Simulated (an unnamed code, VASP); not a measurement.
# Mg4H: VASP beside the unnamed code

```
CELL_PARAMETERS angstrom
2.22156 -2.75602 0.00000
2.22156 2.75602 0.00000
0.00000 0.00000 5.46080
ATOMIC_POSITIONS crystal
Mg 0.00000 0.00000 0.70736
Mg 0.00000 0.00000 0.29264
Mg 0.71620 0.71620 0.00000
Mg 0.28380 0.28380 0.00000
H 0.50000 0.50000 0.50000
```

Alike in both runs: task relaxation of cell and atoms; functional PBE; k mesh 6 × 6 × 4; occupations gaussian, width 0.1 eV; no spin polarisation.

|  | VASP | unnamed code |
| --- | --- | --- |
| version | VASP 6.6.1 | unnamed code |
| potentials or method | VASP PAW PBE potentials, release 64 (Mg, H), cutoff 600 eV | scalar-relativistic, plane waves, PAW |
| valence electrons in the cell | 9 | 41 |

```tsv
	VASP	unnamed code	unnamed code less VASP
gap on the k mesh at the Fermi level, each at its own relaxed structure (eV)	none	none	-
relaxed volume (Å³/atom)	24.48	24.89	+0.404
relaxed cell length with the largest relative difference (Å)	8.285	8.344	+0.0582
```

A gap of «none» marks a metal or a gap that the smearing closes. VASP's potentials hold 9 valence electrons a cell and the unnamed code's 41, so a difference there can come from the potentials and not from the codes.

Noted on VASP's run: the volume moved by over 15 %.

How long it took:

|  | VASP | unnamed code |
| --- | --- | --- |
| wall time | not given | 65 s |
| run on | 1 core | 1 thread |
| processor | Intel Xeon 6975P-C (Granite Rapids) | Arm Neoverse V2 |
| launch command | `mpirun -np 1 vasp_std > vasp.out` | `dft run input.yaml --threads 1 --pin off --max-ram 2560MiB --backend cpu --events-out ev --progress --plain --runs-dir out` |

Each time is that of a single run on a host shared with other jobs, which can slow it. The unnamed code's time covers its whole relaxation, of 18 steps. The unnamed code was a development build.
